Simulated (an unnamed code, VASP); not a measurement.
Hf3H4 in VASP and in the unnamed code

The input INCAR:

```
PREC = Accurate ; ENCUT = 600
EDIFF = 1E-7 ; ISMEAR = 0
SIGMA = 0.1 ; LREAL = False
LASPH = True ; NELM = 80
ALGO = Normal ; ISIF = 3
LWAVE = False ; LCHARG = False
GGA = PE ; IBRION = 2
NSW = 100 ; EDIFFG = -0.01
```

File KPOINTS:

```
regular mesh
0
Gamma
  12 12 4
```

POSCAR

```
Hf3H4
1.0
    3.2982675845      0.0000000000      0.0000000000
   -1.6491337922      2.8563835166      0.0000000000
    0.0000000000      0.0000000000      8.1926478164
Hf H
3 4
Direct
    0.3333333333      0.6666666667      0.6493704060
    0.6666666667      0.3333333333      0.3506295940
    0.0000000000      0.0000000000      0.0000000000
    0.3333333333      0.6666666667      0.9120268618
    0.6666666667      0.3333333333      0.0879731382
    0.0000000000      0.0000000000      0.2470363125
    0.0000000000      0.0000000000      0.7529636875
```

Input for the unnamed code:

```yaml
crystal:
  lattice:
    - [3.2982675845, 0.0, 0.0]
    - [-1.6491337922, 2.8563835166, 0.0]
    - [0.0, 0.0, 8.1926478164]
  atoms:
    - { symbol: Hf, position: [0.3333333333, 0.6666666667, 0.649370406] }
    - { symbol: Hf, position: [0.6666666667, 0.3333333333, 0.350629594] }
    - { symbol: Hf, position: [0.0, 0.0, 0.0] }
    - { symbol: H, position: [0.3333333333, 0.6666666667, 0.9120268618] }
    - { symbol: H, position: [0.6666666667, 0.3333333333, 0.0879731382] }
    - { symbol: H, position: [0.0, 0.0, 0.2470363125] }
    - { symbol: H, position: [0.0, 0.0, 0.7529636875] }
basis:
  ecutwfc: 420
kpoints:
  mp_grid: { grid: [12, 12, 4] }
hamiltonian:
  xc: pbe
scf:
  occupations: { method: gaussian, width: 0.1 }
output:
  forces: true
  stress: true
  eigenvalues: true
relax:
  adjacent_minimum: "off"
  f_tol: 0.01
  max_steps: 80
  cell: { stress_tol: 0.05 }
```

Alike in both runs: task relaxation of cell and atoms; functional PBE; k mesh 12 × 12 × 4; occupations gaussian, width 0.1 eV; no spin polarisation.

```csv
,VASP,unnamed code
version,VASP 6.6.1,unnamed code
potentials or method,"VASP PAW PBE potentials, release 64 (Hf_pv, H)","scalar-relativistic, plane waves, PAW"
plane-wave cutoff (eV),600,420
valence electrons in the cell,34,82
```

```csv
,VASP,unnamed code,unnamed code less VASP
"gap on the k mesh at the Fermi level, each at its own relaxed structure (eV)",none,none,-
relaxed volume (Å³/atom),10.99,11.04,+0.052
relaxed length of the cell vector where the two differ most in proportion (Å),3.284,3.290,+0.0053
```

A gap of «none» marks a metal or a gap that the smearing closes. VASP's potentials hold 34 valence electrons a cell and the unnamed code's 82, so a difference there can come from the potentials and not from the codes.

Neither program's run includes spin-orbit coupling.

Cost of the runs:

|  | VASP | unnamed code |
| --- | --- | --- |
| wall time | not given | 95 s |
| run on | 1 core | 1 thread |
| processor | Intel Xeon 8259CL | Arm Neoverse V1 |
| launch command | `mpirun -np 1 vasp_std > vasp.out` | `dft run input.yaml --threads 1 --pin off --max-ram 2560MiB --backend cpu --events-out ev --progress --plain --runs-dir out` |

Each run was timed once on a shared host, so it is rough. The unnamed code's time covers its whole relaxation, of 5 steps. The unnamed code was a development build.
